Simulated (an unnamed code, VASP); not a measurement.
IrPtC4N4: VASP beside the unnamed code

```
Ir Pt C N
1.0
     5.88531    0.00000    0.00000
     0.00000    5.88531    0.00000
     0.00000    0.00000    5.88531
Ir Pt C N
1 1 4 4
Direct
  0.50000 0.50000 0.50000
  0.00000 0.00000 0.00000
  0.19302 0.19302 0.19302
  0.19302 0.80698 0.80698
  0.80698 0.19302 0.80698
  0.80698 0.80698 0.19302
  0.30997 0.30997 0.30997
  0.30997 0.69003 0.69003
  0.69003 0.30997 0.69003
  0.69003 0.69003 0.30997
```

Alike in both runs: functional PBE; k mesh 4 × 4 × 4; occupations gaussian, width 0.1 eV; collinear spin.

The unnamed code relaxed the structure, and its values are those at the end. VASP's run is a single point on that final structure, the one shown.

```csv
,VASP,unnamed code
version,VASP 6.6.1,unnamed code
potentials or method,"VASP PAW PBE potentials, release 64 (Ir_sv_GW, Pt_sv_GW, C, N)","scalar-relativistic, plane waves, PAW"
plane-wave cutoff (eV),700,420
valence electrons in the cell,71,71
```

The unnamed code gave:

| Quantity | Value |
| --- | --- |
| gap on the k mesh at the Fermi level (eV) | none |
| pressure (GPa) | 0.0 |
| rms of the force components (eV/Å) | 0.005 |
| net moment per atom (μB) | 0.11 |
| size of the moment on the site where the two differ most (μB) | 0.53 |

Which values does VASP return?

gap on the k mesh at the Fermi level (eV): none; pressure (GPa): 0.0; rms of the force components (eV/Å): 0.119; net moment per atom (μB): 0.11; size of the moment on the site where the two differ most (μB): 0.78.

Site moments also hang on the region over which each program counts them. A gap of «none» marks a metal or a gap that the smearing closes.

Neither program's run includes spin-orbit coupling. Noted on VASP's run: the standard files for N, O and F lose accuracy on very short bonds.

Run times:

- unnamed code: 130 s of wall time on 1 thread of an Arm Neoverse V1, started by `dft run input.yaml --threads 1 --pin off --max-ram 2560MiB --backend cpu --events-out ev --progress --plain --runs-dir out`.

Each run was timed once on a host shared with other jobs, which can slow it. The unnamed code's time covers its whole relaxation, of 5 steps. The unnamed code was a development build. These times show the scale of the cost.
